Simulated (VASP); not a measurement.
# C (R-3m) in VASP: further runs

Runs on C. Level: LDA. Tasks: single point, relaxation of cell and atoms.

Program: VASP 6.6.1. These are calculated values, not measurements. Logs are shortened: lines on timing, memory, paths and dates and some standing lists are left out, and cuts for length are marked.

## Step 1: The cell of the first run

The structure is trigonal, space group R-3m (No. 166). Conventional cell: a = 2.445 Å, b = 2.445 Å, c = 9.978 Å, α = 90.00°, β = 90.00°, γ = 120.00°. C (site symmetry 3m) has 3 C at 1.41 Å within 1.9 Å.

## Step 2: Single point, LDA

Contents of INCAR:

```
  ALGO = Normal
  EDIFF = 1E-6
  ENCUT = 600
  GGA = CA
  GGA_COMPAT = F
  ISIF = 2
  ISMEAR = -1
  LASPH = T
  LCHARG = F
  LREAL = F
  LWAVE = F
  NBANDS = 11
  NELM = 120
  PREC = Accurate
  SIGMA = 0.1
```

Contents of KPOINTS:

```
k-points
0
Gamma
  21 21 21
```

Contents of POSCAR:

```
C
1.0
    1.2224570012      0.7057860443      3.3258920555
   -1.2224570012      0.7057860443      3.3258920555
    0.0000000000     -1.4115715918      3.3258921609
C
2
Direct
    0.8333943719      0.8333943719      0.8333943719
    0.1666056281      0.1666056281      0.1666056281
```

Potentials or basis: VASP PAW LDA potentials, release 64 (C).

Launch:

```
cat potpaw_LDA.64/C/POTCAR > POTCAR
mpirun -np 1 vasp_std > vasp.out
```

OUTCAR:

```text
EDIFF = 1E-6
   ENCUT = 600
   GGA = CA
   ISIF = 2
   ISMEAR = -1
   LASPH = T
   LREAL = F
   NELM = 120
   PREC = Accurate

 ion  position               nearest neighbor table
   1  0.833  0.833  0.833-   2 1.41   2 1.41   2 1.41
   2  0.167  0.167  0.167-   1 1.41   1 1.41   1 1.41

  LATTYP: Found a trigonal (rhomboedric) cell.
 ALAT       =     3.6130448413
 COS(alpha) =     0.7710448184

  Lattice vectors:

 A1 = (   1.2224570012,   0.7057860443,   3.3258920555)
 A2 = (  -1.2224570012,   0.7057860443,   3.3258920555)
 A3 = (   0.0000000000,  -1.4115715918,   3.3258921609)

Analysis of symmetry for initial positions (statically):
=====================================================================
 Subroutine PRICEL returns:
 Original cell was already a primitive cell.

 Routine SETGRP: Setting up the symmetry group for a
 trigonal (rhombohedral) supercell.

 Subroutine GETGRP returns: Found 12 space group operations
 (whereof 12 operations were pure point group operations)
 out of a pool of 12 trial point group operations.

The static configuration has the point symmetry D_3d.

Analysis of symmetry for dynamics (positions and initial velocities):
=====================================================================
 Subroutine PRICEL returns:
 Original cell was already a primitive cell.

 Routine SETGRP: Setting up the symmetry group for a
 trigonal (rhombohedral) supercell.

 Subroutine GETGRP returns: Found 12 space group operations
 (whereof 12 operations were pure point group operations)
 out of a pool of 12 trial point group operations.

The dynamic configuration has the point symmetry D_3d.

 Subroutine INISYM returns: Found 12 space group operations
 (whereof 12 operations are pure point group operations),
 and found     1 'primitive' translations

----------------------------------------------------------------------------------------

                                     Primitive cell

  volume of cell :      17.2173

  direct lattice vectors                    reciprocal lattice vectors
     1.222457001  0.705786044  3.325892056     0.409012341  0.236143390  0.100223725
    -1.222457001  0.705786044  3.325892056    -0.409012341  0.236143390  0.100223725
     0.000000000 -1.411571592  3.325892161     0.000000000 -0.472286766  0.100223760

  length of vectors
     3.613044841  3.613044841  3.613044841     0.482803885  0.482803885  0.482803885

  position of ions in fractional coordinates (direct lattice)
     0.833394372  0.833394372  0.833394372
     0.166605628  0.166605628  0.166605628

  ion indices of the primitive-cell ions
   primitive index   ion index
                 1           1
                 2           2

----------------------------------------------------------------------------------------

 KPOINTS: k-points

Automatic generation of k-mesh.
 Grid dimensions read from file:
 generate k-points for:   21   21   21

 Generating k-lattice:

  Cartesian coordinates                     Fractional coordinates (reciprocal lattice)
     0.019476778  0.011244923  0.004772558     0.047619048 -0.000000000 -0.000000000
    -0.019476778  0.011244923  0.004772558    -0.000000000  0.047619048 -0.000000000
     0.000000000 -0.022489846  0.004772560     0.000000000  0.000000000  0.047619048

  Length of vectors
     0.022990661  0.022990661  0.022990661

  Shift w.r.t. Gamma in fractional coordinates (k-lattice)
     0.000000000  0.000000000  0.000000000

 Subroutine IBZKPT returns following result:
 ===========================================

 Found    891 irreducible k-points:

 Following reciprocal coordinates:
            Coordinates               Weight
  0.000000  0.000000  0.000000      1.000000
  0.047619  0.000000 -0.000000      6.000000
  0.095238 -0.000000  0.000000      6.000000
  0.142857  0.000000  0.000000      6.000000
  0.190476 -0.000000  0.000000      6.000000
  0.238095  0.000000 -0.000000      6.000000
[... 16 lines left out ...]
 -0.428571  0.047619  0.000000     12.000000
 -0.380952  0.047619  0.000000     12.000000
 [... further k-points ...]
   k-points           NKPTS =    891   k-points in BZ     NKDIM =    891   number of bands    NBANDS=     11
   number of dos      NEDOS =    301   number of ions     NIONS =      2
   total plane-waves  NPLWV =  27000
   dimension x,y,z NGX =    30 NGY =   30 NGZ =   30
   dimension x,y,z NGXF=    60 NGYF=   60 NGZF=   60
   ions per type =               2
   NGX,Y,Z   is equivalent  to a cutoff of  13.80, 13.80, 13.80 a.u.
   NGXF,Y,Z  is equivalent  to a cutoff of  27.61, 27.61, 27.61 a.u.
 SYSTEM =  unknown system
   PREC   = accura    normal or accurate (medium, high low for compatibility)
   ISTART =      0    job   : 0-new  1-cont  2-samecut
   ICHARG =      2    charge: 1-file 2-atom 10-const
   ISPIN  =      1    spin polarized calculation?
   LNONCOLLINEAR =      F non collinear calculations
   LSORBIT =      F    spin-orbit coupling
   LASPH  =      T    aspherical Exc in radial PAW
   ENCUT  =  600.0 eV  44.10 Ry    6.64 a.u.   7.22  7.22  7.22*2*pi/ulx,y,z
   NELM   =    120;   NELMIN=  2; NELMDL= -5     # of ELM steps
   EDIFF  = 0.1E-05   stopping-criterion for ELM
   LREAL  =      F    real-space projection
   EDIFFG = 0.1E-04   stopping-criterion for IOM
   NSW    =      0    number of steps for IOM
   IBRION =     -1    ionic relax: 0-MD 1-quasi-New 2-CG
   NFREE  =      0    steps in history (QN), initial steepest desc. (CG)
   ISIF   =      2    stress and relaxation
   ISYM   =      2    0-nonsym 1-usesym 2-fastsym
   POTIM  = 0.5000    time-step for ionic-motion
   TEBEG  =    0.0;   TEEND  =   0.0 temperature during run
   PSTRESS=    0.0 pullay stress
   NELECT =       8.0000    total number of electrons
   NUPDOWN=      -1.0000    fix difference up-down
   EMIN   =  10.00;   EMAX   =-10.00  energy-range for DOS
   EFERMI =   0.00;   METHOD = LEGACY
   ISMEAR =    -1;   SIGMA  =   0.10  broadening in eV -4-tet -1-fermi 0-gaus
   EFERMI_NEDOS =   21; number of points for ismear=-14 and -15
   IALGO  =     38    algorithm
   IMIX   =      4    mixing-type and parameters
     AMIX     =   0.40;   BMIX     =  1.00
     AMIX_MAG =   1.60;   BMIX_MAG =  1.00
  volume/ion in A,a.u.               =       8.61        58.09
  Fermi-wavevector in a.u.,A,eV,Ry     =   1.267991  2.396156 21.875463  1.607801
  Thomas-Fermi vector in A             =   2.401110
   LORBIT       =      0    0 simple, 1 ext, 2 COOP (PROOUT), +10 PAW based schemes
   GGA     = CA    functional components
   LHFCALC =     F    Hartree Fock is set to
   AEXX    =    0.0000 exact exchange contribution
   IVDW    =     0    specifies the selected vdW correction
   LEPSILON=     F    determine dielectric tensor
   LRPA    =     F    only Hartree local field effects (RPA)
 non-spin polarized calculation
  energy-cutoff  :      600.00
  volume of cell :       17.22
 maximum number of plane-waves:       588
 NGX is ok and might be reduce to    30

 number of electron       8.0000000 magnetization

 Free energy of the ion-electron system (eV)
  ---------------------------------------------------
  ext. energy  EPLUGINS =         0.00000000
  ---------------------------------------------------
  free energy    TOTEN  =       -20.23073127 eV

  energy without entropy =      -20.23030777  energy(sigma->0) =      -20.23051952

 E-fermi :   4.8082     XC(G=0): -10.8602

 val. band max:        4.4578656667   @ k =  -0.2381   0.3810   0.0476
 cond. band min:       5.1268212334   @ k =  -0.3333   0.3333   0.0000
 fundamental gap:      0.6689555667
 Fermi energy:         4.8082148845

 k-point     1 :       0.0000    0.0000    0.0000
  band No.  band energies     occupation
      1     -14.8581      2.00000
      2      -1.8747      2.00000
      3       1.8025      2.00000
      4       1.8025      2.00000
      5       8.6478      0.00000
      6      13.2742      0.00000
      7      13.2742      0.00000
      8      16.3313      0.00000
      9      18.3032      0.00000
     10      27.5226      0.00000
     11      30.4001      0.00000

 k-point     2 :       0.0476    0.0000   -0.0000
  band No.  band energies     occupation
      1     -14.8026      2.00000
      2      -1.8186      2.00000
      3       1.5864      2.00000
      4       1.6846      2.00000
      5       8.7268      0.00000
      6      13.3104      0.00000
      7      13.5108      0.00000
      8      16.1352      0.00000
      9      18.3872      0.00000
     10      27.7015      0.00000
     11      29.9693      0.00000

 k-point     3 :       0.0952   -0.0000    0.0000
  band No.  band energies     occupation
      1     -14.6365      2.00000
      2      -1.6504      2.00000
      3       0.9780      2.00000
      4       1.3619      2.00000
      5       8.9638      0.00000
      6      13.3807      0.00000
      7      14.1873      0.00000
      8      15.5744      0.00000
      9      18.6503      0.00000
     10      28.1533      0.00000
     11      28.7517      0.00000

 k-point     4 :       0.1429    0.0000    0.0000
  band No.  band energies     occupation
      1     -14.3605      2.00000
      2      -1.3715      2.00000
      3       0.0708      2.00000
      4       0.9062      2.00000
      5       9.3578      0.00000
      6      13.4121      0.00000
      7      14.7193      0.00000
      8      15.2252      0.00000
      9      19.0999      0.00000
     10      27.1053      0.00000
     11      28.9791      0.00000
[... 239 lines left out ...]
 k-point    22 :      -0.4762    0.0476    0.0000
  band No.  band energies     occupation
      1      -9.3309      2.00000
      2      -8.5090      2.00000
      3      -1.8035      2.00000
      4       2.8161      2.00000
      5       6.7547      0.00000
      6      12.9775      0.00000
      7      16.3356      0.00000
      8      17.0565      0.00000
      9      22.2503      0.00000
     10      24.8995      0.00000
     11      25.9880      0.00000

 k-point    23 :      -0.4286    0.0476    0.0000
  band No.  band energies     occupation
      1     -10.0373      2.00000
      2      -7.7258      2.00000
      3      -1.7499      2.00000
      4       2.5978      2.00000
      5       7.0692      0.00000
      6      12.9932      0.00000
      7      15.2025      0.00000
      8      18.0736      0.00000
      9      22.4101      0.00000
     10      24.5625      0.00000
     11      26.0041      0.00000

 k-point    24 :      -0.3810    0.0476    0.0000
  band No.  band energies     occupation
      1     -10.9420      2.00000
      2      -6.5901      2.00000
      3      -1.5894      2.00000
      4       1.9917      2.00000
      5       7.9392      0.00000
      6      13.0305      0.00000
      7      14.0188      0.00000
      8      19.0731      0.00000
      9      22.4951      0.00000
     10      23.8270      0.00000
     11      26.0172      0.00000

 [... further k-points ...]

------------------------ aborting loop because EDIFF is reached ----------------------------------------

  FORCE on cell =-STRESS in cart. coord.  units (eV):
  Direction    XX          YY          ZZ          XY          YZ          ZX
  --------------------------------------------------------------------------------------
  -------------------------------------------------------------------------------------
  Total        0.0730929      0.0730929     -0.0437518      0.0000000     -0.0000000      0.0000000
  in kB        6.8017324      6.8017324     -4.0713721      0.0000000     -0.0000005      0.0000000
  external PRESSURE =       3.1773642 kB  Pullay stress =       0.0000000 kB

 VOLUME and BASIS-vectors are now :
 -----------------------------------------------------------------------------
  energy-cutoff  :      600.00
  volume of cell :       17.22
      direct lattice vectors                 reciprocal lattice vectors
     1.222457001  0.705786044  3.325892056     0.409012341  0.236143390  0.100223725
    -1.222457001  0.705786044  3.325892056    -0.409012341  0.236143390  0.100223725
     0.000000000 -1.411571592  3.325892161     0.000000000 -0.472286766  0.100223760

 POSITION                                       TOTAL-FORCE (eV/Angst)
 -----------------------------------------------------------------------------------
      0.00000      0.00000      8.31534         0.000000      0.000000      0.000120
      0.00000      0.00000      1.66234         0.000000     -0.000000     -0.000120
 -----------------------------------------------------------------------------------
    total drift:                                0.000000      0.000000     -0.000000

  FREE ENERGIE OF THE ION-ELECTRON SYSTEM (eV)
  ---------------------------------------------------
  free  energy   TOTEN  =       -20.2307312707 eV

  energy  without entropy=      -20.2303077686  energy(sigma->0) =      -20.23051952
```

It took 8.6 min on 1 thread of Oxide Virtual Turin-like, shared host; peak memory 0.24 GiB.

Results:

| Quantity | Value |
| --- | --- |
| Free energy | -20.2307 eV |
| Pressure | 0.3 GPa |

Stress tensor (GPa, compression positive):
```
 0.68  0.00  0.00
 0.00  0.68  0.00
 0.00  0.00 -0.41
```

## Step 3: Relaxation of cell and atoms, LDA

This run uses another cell than the first one, of 8.74 Å³/atom.

Contents of INCAR:

```
SYSTEM = C
PREC     = Accurate       ! precision mode
ENCUT    = 600            ! plane-wave cutoff, eV
EDIFF    = 1E-7           ! SCF threshold, eV
ISMEAR   = -1             ! smearing method
SIGMA    = 0.1            ! smearing width, eV
LREAL    = .FALSE.        ! projectors in reciprocal space
LASPH    = .TRUE.         ! aspherical terms in the spheres
NELM     = 120            ! most SCF steps
ALGO     = Normal         ! electronic algorithm
ISIF     = 3              ! what is computed and relaxed
LWAVE    = .FALSE.        ! write WAVECAR
LCHARG   = .FALSE.        ! write CHGCAR
IBRION   = 2              ! ionic algorithm
NSW      = 80             ! ionic steps
EDIFFG   = -0.01          ! ionic threshold
GGA_COMPAT= .FALSE.      
NELMIN   = 4
```

Contents of KPOINTS:

```
regular mesh
0
G
  21 21 21
  0 0 0
```

Contents of POSCAR:

```
C
1.0
    1.2280290000      0.7090030000      3.3470110000
   -1.2280290000      0.7090030000      3.3470110000
    0.0000000000     -1.4180050000      3.3470110000
C
2
Direct
    0.8360000000      0.8360000000      0.8360000000
    0.1640000000      0.1640000000      0.1640000000
```

Potentials or basis: VASP PAW LDA potentials, release 64 (C).

Launch:

```
cat potpaw_LDA.64/C/POTCAR > POTCAR
mpirun -np 1 vasp_std > vasp.out
```

Wall time 40 min (1 thread of Oxide Virtual Turin-like, shared host); peak memory 0.21 GiB.

The run converged. Its results:

```yaml
Free_energy: -20.2320 eV
Relaxed_volume: 8.51 Å³/atom
Relaxed_cell: a = 3.575 Å, b = 3.575 Å, c = 3.575 Å, α = 40.00°, β = 40.00°, γ = 40.00°
Space_group_after_relaxing_to_0.1_Å: R-3m (No. 166)
Energy_gained_by_relaxing: 13.3 meV/atom
Ionic_steps: 11
Pressure_after_relaxing: 0.1 GPa
Largest_force_after_relaxing: 0.009 eV/Å
```

Forces in eV/Å, atoms in the order of the input:
```
C    0.000  0.000  0.009
C    0.000  0.000 -0.009
```

Stress tensor (GPa, compression positive):
```
0.16 0.00 0.00
0.00 0.16 0.00
0.00 0.00 0.01
```

Step by step:
| step | energy change (eV) | largest force (eV/Å) | pressure (GPa) | volume (Å³) |
| --- | --- | --- | --- | --- |
| 1 | 0.0000 | 0.9030 | -3.78 | 17.48 |
| 2 | -0.0031 | 0.5925 | 8.25 | 16.97 |
| 3 | -0.0243 | 0.1278 | 2.38 | 17.22 |
| 4 | -0.0217 | 0.2073 | -4.22 | 17.46 |
| 5 | -0.0260 | 0.0008 | -0.22 | 17.31 |
| 6 | -0.0260 | 0.0018 | -0.16 | 17.31 |
| 7 | -0.0261 | 0.0011 | -0.12 | 17.29 |
| 8 | -0.0263 | 0.0009 | -0.10 | 17.23 |
| 9 | -0.0265 | 0.0051 | -0.01 | 17.12 |
| 10 | -0.0264 | 0.0135 | 0.22 | 16.89 |
| 11 | -0.0265 | 0.0088 | 0.11 | 17.01 |

Final structure:
```
C
1.0
     1.22288    0.70603    3.28438
    -1.22288    0.70603    3.28438
     0.00000   -1.41206    3.28438
C
2
Direct
  0.83338 0.83338 0.83338
  0.16662 0.16662 0.16662
```

LDA usually gives volumes a few per cent too small. Zero-point motion and thermal expansion aren't in these numbers.
